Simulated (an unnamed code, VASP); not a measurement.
Ag in VASP and in the unnamed code

```
Ag
1.0
     0.00000    2.07344    2.07344
     2.07344    0.00000    2.07344
     2.07344    2.07344    0.00000
Ag
1
Cartesian
  0.0000 0.0000 0.0000
```

Alike in both runs: task relaxation of cell and atoms; functional PBE; k mesh 18 × 18 × 18; occupations fermi-dirac, width 0.1 eV; no spin polarisation.

|  | VASP | unnamed code |
| --- | --- | --- |
| version | VASP 6.6.1 | unnamed code |
| potentials or method | VASP PAW PBE potentials, release 64 (Ag) | PAW with the unnamed code's default frozen-core files, scalar-relativistic |
| plane-wave cutoff (eV) | 600 | 420 |
| valence electrons in the cell | 11 | 19 |

```csv
,VASP,unnamed code,unnamed code less VASP
relaxed volume (Å³/atom),17.81,17.84,+0.032
relaxed length of the cell vector where the two differ most in proportion (Å),2.931,2.933,+0.0017
```

VASP's potentials hold 11 valence electrons a cell and the unnamed code's 19, so a difference there can come from the potentials and not from the codes.

Time and hardware:

|  | VASP | unnamed code |
| --- | --- | --- |
| wall time | not given | 2.7 s |
| run on | 1 core | 2 threads |
| processor | Intel Xeon 6975P-C (Granite Rapids) | Intel Xeon 6975P-C (Granite Rapids) |
| launch command | `mpirun -np 1 vasp_std > vasp.out` | `dft run input.yaml --threads 2 --pin off --max-ram 4096MiB --backend cpu --events-out ev --progress --plain --runs-dir out` |

Each run was timed once on a host shared with other jobs, which can slow it. The unnamed code's time covers its whole relaxation, of 4 steps. The unnamed code was a development build. These times show the scale of the cost.
